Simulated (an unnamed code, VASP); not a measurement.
One calculation of V, two programs

INCAR

```
PREC = Accurate
ENCUT = 600
EDIFF = 1E-7
ISMEAR = 0
SIGMA = 0.1
LREAL = False
LASPH = True
NELM = 150
ALGO = Normal
ISIF = 3
LWAVE = False
LCHARG = False
ISPIN = 2
MAGMOM = 1.31 -0.2 -0.2
LORBIT = 11
LMAXMIX = 4
GGA = PE
IBRION = 2
NSW = 90
EDIFFG = -0.04
```

The input KPOINTS:

```
Automatic mesh
0
Gamma
  6 6 6
```

POSCAR

```
V
1.0
    4.4991650026      0.0000000000      0.0000000000
   -2.2495825013      3.8963911880      0.0000000000
    0.0000000000      0.0000000000      2.7581837624
V
3
Direct
    0.0000000000      0.0000000000      0.0000000000
    0.3333333333      0.6666666667      0.5000000000
    0.6666666667      0.3333333333      0.5000000000
```

Input for the unnamed code:

```yaml
crystal:
  lattice:
    - [4.4991650026, 0.0, 0.0]
    - [-2.2495825013, 3.896391188, 0.0]
    - [0.0, 0.0, 2.7581837624]
  atoms:
    - { symbol: V, position: [0.0, 0.0, 0.0], spin: 1.31 }
    - { symbol: V, position: [0.3333333333, 0.6666666667, 0.5], spin: -0.2 }
    - { symbol: V, position: [0.6666666667, 0.3333333333, 0.5], spin: -0.2 }
basis:
  ecutwfc: 420
kpoints:
  mp_grid: { grid: [6, 6, 6] }
hamiltonian:
  xc: pbe
scf:
  occupations: { method: gaussian, width: 0.1 }
  lower_state_search: "off"
output:
  forces: true
  stress: true
  eigenvalues: true
  populations: true
magnetization:
  spin_polarized: true
relax:
  adjacent_minimum: "off"
  f_tol: 0.04
  max_steps: 70
  cell: { stress_tol: 0.4 }
```

Alike in both runs: task relaxation of cell and atoms; functional PBE; k mesh 6 × 6 × 6; occupations gaussian, width 0.1 eV; collinear spin.

|  | VASP | unnamed code |
| --- | --- | --- |
| version | VASP 6.6.1 | unnamed code |
| potentials or method | VASP PAW PBE potentials, release 64 (V_sv), cutoff 600 eV | scalar-relativistic, plane waves, PAW |
| valence electrons in the cell | 39 | 39 |

|  | VASP | unnamed code | unnamed code less VASP |
| --- | --- | --- | --- |
| gap on the k mesh at the Fermi level, each at its own relaxed structure (eV) | none | none | - |
| net moment per atom (μB) | 0.00 | 0.10 | +0.105 |
| size of the moment on the site where the two differ most (μB) | 0.00 | 0.09 | +0.090 |
| relaxed volume (Å³/atom) | 13.67 | 13.66 | -0.018 |
| relaxed length of the cell vector where the two differ most in proportion (Å) | 2.407 | 2.402 | -0.0053 |

The net moments are unlike, so the other rows may belong to different states. Site moments also hang on the region over which each program counts them. A gap of «none» marks a metal or a gap that the smearing closes. The unnamed code's warnings: seeded moment not kept.

The k mesh is coarse, so the values compare programs but aren't converged. Noted on VASP's run: the volume moved by over 15 %.
